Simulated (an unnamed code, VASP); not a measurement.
# Two plane-wave programs on Ag

The input INCAR:

```
PREC = Accurate
ENCUT = 520
EDIFF = 1E-6
ISMEAR = 0
SIGMA = 0.15
LREAL = False
LASPH = True
NELM = 100
ALGO = Normal
ISIF = 2
LWAVE = False
LCHARG = True
GGA = PE
LELF = True
LVHAR = True
NBANDS = 12
```

The input KPOINTS:

```
Automatic mesh
0
Gamma
  20 20 20
```

POSCAR

```
Ag
1.0
    0.0000000000      2.0431000000      2.0431000000
    2.1146085000      0.0000000000      2.0431000000
    2.1146085000      2.0431000000      0.0000000000
Ag
1
Direct
    0.0000000000      0.0000000000      0.0000000000
```

Input for the unnamed code:

```yaml
crystal:
  lattice:
    - [0.0, 2.0431, 2.0431]
    - [2.1146085, 0.0, 2.0431]
    - [2.1146085, 2.0431, 0.0]
  atoms:
    - { symbol: Ag, position: [0.0, 0.0, 0.0] }
basis:
  ecutwfc: 420
kpoints:
  mp_grid: { grid: [20, 20, 20] }
hamiltonian:
  xc: pbe
scf:
  occupations: { method: gaussian, width: 0.15 }
output:
  forces: true
  stress: true
  eigenvalues: true
```

Change from the starting cell: strain +0.0350 x Voigt [1, 0, 0, 0, 0, 0], atoms carried along.

Alike in both runs: task single point; functional PBE; k mesh 20 × 20 × 20; occupations gaussian, width 0.15 eV; no spin polarisation.

|  | VASP | unnamed code |
| --- | --- | --- |
| version | VASP 6.6.1 | unnamed code |
| potentials or method | VASP PAW PBE potentials, release 64 (Ag) | scalar-relativistic, plane waves, PAW |
| plane-wave cutoff (eV) | 520 | 420 |
| valence electrons in the cell | 11 | 19 |

VASP gave:

* gap on the k mesh at the Fermi level (eV): none
* pressure (GPa): 0.9
* traceless stress, the component that is largest in VASP (GPa): -0.94

**Question.** What did the unnamed code give for the same quantities?

**Answer.** gap on the k mesh at the Fermi level (eV): none; pressure (GPa): 1.0; traceless stress, the component that is largest in VASP (GPa): -0.95.

A gap of «none» marks a metal or a gap that the smearing closes. VASP's potentials hold 11 valence electrons a cell and the unnamed code's 19, so a difference there can come from the potentials and not from the codes.

Cost of the runs:

|  | unnamed code | VASP |
| --- | --- | --- |
| wall time | 7.9 s | not given |
| run on | 1 thread | 1 core |
| processor | Arm Neoverse V1 | Intel Xeon 6975P-C (Granite Rapids) |
| launch command | `dft run input.yaml --threads 1 --pin off --max-ram 2560MiB --backend cpu --events-out ev --progress --plain --runs-dir out` | `mpirun -np 1 vasp_std > vasp.out` |

Each run was timed once on a shared host, so it is rough. A run may also have computed things that aren't shown. The unnamed code was a development build.
